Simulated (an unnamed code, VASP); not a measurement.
**ScGaC6N6 in VASP and in the unnamed code**

```xyz
14
Lattice="0.0000 5.1860 5.1860 5.1860 0.0000 5.1860 5.1860 5.1860 0.0000" Properties=species:S:1:pos:R:3 pbc="T T T"
Sc    5.1860    5.1860    5.1860
Ga    0.0000    0.0000    0.0000
C     1.8960    5.1860    5.1860
C     5.1860    1.8960    5.1860
C     5.1860    5.1860    1.8960
C     8.4760    5.1860    5.1860
C     5.1860    8.4760    5.1860
C     5.1860    5.1860    8.4760
N     3.0660    5.1860    5.1860
N     5.1860    3.0660    5.1860
N     5.1860    5.1860    3.0660
N     7.3060    5.1860    5.1860
N     5.1860    7.3060    5.1860
N     5.1860    5.1860    7.3060
```

Alike in both runs: task relaxation of cell and atoms; functional PBE; k mesh 4 × 4 × 4; occupations gaussian, width 0.1 eV; no spin polarisation.

```csv
,VASP,unnamed code
version,VASP 6.6.1,unnamed code
potentials or method,"VASP PAW PBE potentials, release 64 (Sc_sv, Ga_d, C, N), cutoff 600 eV","scalar-relativistic, plane waves, PAW"
valence electrons in the cell,78,78
```

|  | VASP | unnamed code | unnamed code less VASP |
| --- | --- | --- | --- |
| gap on the k mesh at the Fermi level, each at its own relaxed structure (eV) | 3.70 | 3.71 | +0.011 |
| relaxed volume (Å³/atom) | 23.86 | 23.81 | -0.046 |
| relaxed cell length with the largest relative difference (Å) | 7.788 | 7.783 | -0.0050 |

Noted on VASP's run: the standard files for N, O and F lose accuracy on very short bonds; the volume moved by over 15 %.

Cost of the runs:

- unnamed code: 69 s of wall time on 1 thread of an Intel Xeon Platinum 8259CL (Skylake/Cascade Lake), started by `dft run input.yaml --threads 1 --pin off --max-ram 2560MiB --backend cpu --events-out ev --progress --plain --runs-dir out`.

Each time is that of a single run on a host shared with other jobs, which can slow it. The unnamed code's time covers its whole relaxation, of 8 steps. The unnamed code was a development build.
